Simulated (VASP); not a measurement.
Here is a VASP 6.6.1 calculation.

INCAR

```
ALGO = Normal
EDIFF = 1E-7
ENCUT = 520
GGA = PE
ISIF = 2
ISMEAR = 0
LASPH = True
LCHARG = False
LREAL = False
LWAVE = False
NBANDS = 18
NELM = 60
PREC = Accurate
SIGMA = 0.15
```

The input KPOINTS:

```
k-points
0
Gamma
  18 18 18
```

POSCAR

```
Si2W
1.0
   -1.6386752609      1.6386752609      3.8190965631
    1.6386752609     -1.6386752609      3.8190965631
    1.6386752609      1.6386752609     -3.8190965631
Si W
2 1
Direct
    0.3345726944      0.3345726944      0.0000000000
    0.6654273056      0.6654273056      0.0000000000
    0.0000000000      0.0000000000      0.0000000000
```

Potentials or basis: VASP PAW PBE potentials, release 64 (Si, W_sv).

Run with:

```bash
$ cat potpaw_PBE.64/Si/POTCAR potpaw_PBE.64/W_sv/POTCAR > POTCAR
$ mpirun -np 1 vasp_std > vasp.out
```

Question: Predict the pressure.

Answer: 1.5 GPa.

Question: What does it give for the band gap on the k mesh?

Answer: Zero (bands 11 and 12 overlap by 0.98 eV).

Question: What does it give for the largest force?

Answer: 0.004 eV/Å.

Forces on the atoms (eV/Å):
```
Si   0.000  0.000  0.004
Si   0.000  0.000 -0.004
W    0.000  0.000  0.000
```

Caveat: the stress differs along the axes, from -5 to 14 GPa; spin-orbit coupling is left out, which moves the levels of the heavy elements.

Run time: the PBE single point behind this (3 atoms in its input) took 7.1 min on one MPI rank of Intel Xeon Platinum 8259CL (Skylake/Cascade Lake). The host was shared, so the time is rough.
